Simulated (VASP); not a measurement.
Runs of VASP 6.6.1 on BaS. The structure is that of space group Fm-3m (No. 225), or close to it. The cells are those of the table. 

| task | level | cell | cutoff (eV) | smearing | gap on the mesh (eV) | pressure (GPa) |
| --- | --- | --- | --- | --- | --- | --- |
| single point | PBE | a = 4.546 Å, angles 60.0°, 2 atoms | 500 | gaussian 0.01 eV | (b) | 0.5 |
| single point | r2SCAN | a = 4.545 Å, angles 60.0°, 2 atoms | 550 | gaussian 0.02 eV | 2.49 | 0.5 |
| relaxation of cell and atoms | PBE | relaxed from a = 4.545 Å, angles 60.0°, 2 atoms | 500 | gaussian 0.01 eV | (a) | 0.0 |
| single point | PBEsol | a = 4.545 Å, angles 60.0°, 2 atoms | 500 | gaussian 0.02 eV | 2.01 | -1.3 |

Alike in all rows: potentials or basis VASP PAW PBE potentials, release 64 (Ba_sv, S); no spin polarisation; k mesh 8 × 8 × 8.

Fill in the values left out.

(a) 2.16; (b) 2.14.

Caveats: spin-orbit coupling is left out, which moves the levels of the heavy elements; the PAW data sets were made with another functional, which shifts forces and pressure a little (at least some runs).

A k mesh can miss the band edges, and the runs leave out spin-orbit coupling on Ba.

Wall-clock times with 2 atoms in the input: PBEsol single point, 15 s; PBE single point, 16 s; PBE cell relaxation, 30 s; r2SCAN single point, 69 s. They ran on one MPI rank of Intel Xeon Platinum 8488C (Sapphire Rapids). Launch command: `mpirun -np 1 vasp_std > vasp.out`. This isn't a like-for-like benchmark. The hosts were shared with other jobs.
